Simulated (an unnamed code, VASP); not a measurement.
## BAs: VASP beside the unnamed code

File POSCAR:

```
BAs
1.0
    0.0193752667      2.3873241948      2.3873241948
    2.3873241948      0.0193752667      2.3873241948
    2.3873241948      2.3873241948      0.0193752667
B As
1 1
Direct
    0.0003425248      0.0003425248      0.0003425248
    0.2496574752      0.2496574752      0.2496574752
```

The input INCAR.step1:

```
SYSTEM = BAs
PREC     = Accurate       ! precision mode
ENCUT    = 520            ! plane-wave cutoff, eV
ISMEAR   = 0              ! smearing method
SIGMA    = 0.01           ! smearing width, eV
LREAL    = .False.        ! projectors in reciprocal space
LASPH    = .True.         ! aspherical terms in the spheres
NELM     = 60             ! most SCF steps
NBANDS   = 11             ! bands
GGA      = PE             ! functional
ALGO     = Normal         ! electronic algorithm
EDIFF    = 1E-4           ! SCF threshold, eV
LWAVE    = .True.         ! write WAVECAR
LCHARG   = .False.        ! write CHGCAR
```

Contents of INCAR.step2:

```
SYSTEM = BAs
PREC     = Accurate       ! precision mode
ENCUT    = 520            ! plane-wave cutoff, eV
EDIFF    = 1E-7           ! SCF threshold, eV
ISMEAR   = 0              ! smearing method
SIGMA    = 0.01           ! smearing width, eV
LREAL    = .False.        ! projectors in reciprocal space
LASPH    = .True.         ! aspherical terms in the spheres
NELM     = 60             ! most SCF steps
ALGO     = Normal         ! electronic algorithm
ISIF     = 2              ! what is computed and relaxed
LWAVE    = .False.        ! write WAVECAR
LCHARG   = .True.         ! write CHGCAR
METAGGA  = R2SCAN         ! meta-GGA
LMIXTAU  = .True.       
LELF     = .True.         ! ELF
LVHAR    = .True.       
NBANDS   = 11             ! bands
ISTART   = 1
```

File KPOINTS:

```
regular mesh
0
Gamma
  10 10 10
  0 0 0
```

Input for the unnamed code:

```yaml
crystal:
  lattice:
    - [0.0193752667, 2.3873241948, 2.3873241948]
    - [2.3873241948, 0.0193752667, 2.3873241948]
    - [2.3873241948, 2.3873241948, 0.0193752667]
  atoms:
    - { symbol: B, position: [0.0003425248, 0.0003425248, 0.0003425248] }
    - { symbol: As, position: [0.2496574752, 0.2496574752, 0.2496574752] }
kpoints:
  mp_grid: { grid: [10, 10, 10] }
  band_path:
    path:
      - [0.0, 0.0, 0.0]
      - [-0.5, -0.5, 0.0]
      - [-0.375, -0.375, 0.25]
      - [-0.375, 0.0, 0.375]
      - [0.0, 0.0, 0.5]
      - [-0.5, -0.25, 0.25]
      - [-0.001302, 0.401042, 0.401042]
    npoints: 1
hamiltonian:
  xc: r2scan
scf:
  occupations: { method: fixed }
  n_extra_bands: 4
output:
  forces: true
  stress: true
  eigenvalues: true
  write_density: true
  write_potential: true
  elf: true
  volumetric_format: npy
```

Change from the starting cell: epitaxial_111 strain -1.0%.

Alike in both runs: task single point; functional r2SCAN; k mesh 10 × 10 × 10; no spin polarisation.

|  | VASP | unnamed code |
| --- | --- | --- |
| version | VASP 6.6.1 | unnamed code |
| potentials or method | VASP PAW PBE potentials, release 64 (B, As) | plane waves, PAW |
| plane-wave cutoff (eV) | 520 | 500 |
| occupations | gaussian, width 0.01 eV | fixed |
| valence electrons in the cell | 8 | 18 |

The unnamed code gave:

| Item | Value |
| --- | --- |
| gap on the k mesh at the Fermi level (eV) | 1.32 |
| pressure (GPa) | 2.7 |
| traceless stress, the component that is largest in VASP (GPa) | -1.33 |

**Question.** Which values does VASP return?

**Answer.** gap on the k mesh at the Fermi level (eV): 1.31; pressure (GPa): 2.9; traceless stress, the component that is largest in VASP (GPa): -1.34.

VASP's potentials were made for PBE, not for r2SCAN. VASP's potentials hold 8 valence electrons a cell and the unnamed code's 18, so a difference there can come from the potentials and not from the codes.

Cost of the runs:

- unnamed code: 4.2 s of wall time on 2 threads of an AMD EPYC 7R13 (Zen 3), started by `dft run input.yaml --threads 2 --pin off --max-ram 29491MiB --backend cpu --events-out ev --progress --plain --runs-dir out`.

Each run was timed once on a shared host, so it is rough. A run may also have computed things that aren't shown. The unnamed code was a development build. These times show the scale of the cost.
